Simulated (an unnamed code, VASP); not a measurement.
Two plane-wave programs on CdSb2C

```
Cd Sb C
1.0
    -3.01365    3.01365    5.07052
     3.01365   -3.01365    5.07052
     3.01365    3.01365   -5.07052
Cd Sb C
2 4 2
Direct
  0.00000 0.00000 0.00000
  0.75000 0.25000 0.50000
  0.37500 0.45132 0.57632
  0.20132 0.62500 0.07632
  0.87500 0.79868 0.42368
  0.54868 0.12500 0.92368
  0.50000 0.50000 0.00000
  0.25000 0.75000 0.50000
```

Alike in both runs: task single point; functional r2SCAN; k mesh 6 × 6 × 6; occupations fermi-dirac, width 0.02 eV; no spin polarisation.

|  | VASP | unnamed code |
| --- | --- | --- |
| version | VASP 6.6.1 | unnamed code |
| potentials or method | VASP PAW PBE potentials, release 64 (Cd, Sb, C) | plane waves, PAW |
| plane-wave cutoff (eV) | 520 | 500 |
| valence electrons in the cell | 52 | 108 |

|  | VASP | unnamed code | unnamed code less VASP |
| --- | --- | --- | --- |
| pressure (GPa) | 2.5 | 2.2 | -0.26 |
| rms of the force components (eV/Å) | 0.036 | 0.018 | -0.0185 |

VASP's potentials were made for PBE, not for r2SCAN. With one functional, cell and mesh, what is left measures potentials, basis and numerics. VASP's potentials hold 52 valence electrons a cell and the unnamed code's 108, so a difference there can come from the potentials and not from the codes.

Spin-orbit coupling is off throughout.

How long it took:

|  | VASP | unnamed code |
| --- | --- | --- |
| wall time | not given | 56 s |
| run on | 1 core | 2 threads |
| processor | Intel Xeon Platinum 8259CL (Skylake/Cascade Lake) | Arm Neoverse N1 |
| launch command | `mpirun -np 1 vasp_std > vasp.out` | `dft run input.yaml --threads 2 --pin off --max-ram 3686MiB --backend cpu --events-out ev --progress --plain --runs-dir out` |

Each time is that of a single run on a host shared with other jobs, which can slow it. A time includes anything else that the run computed. The unnamed code was a development build.
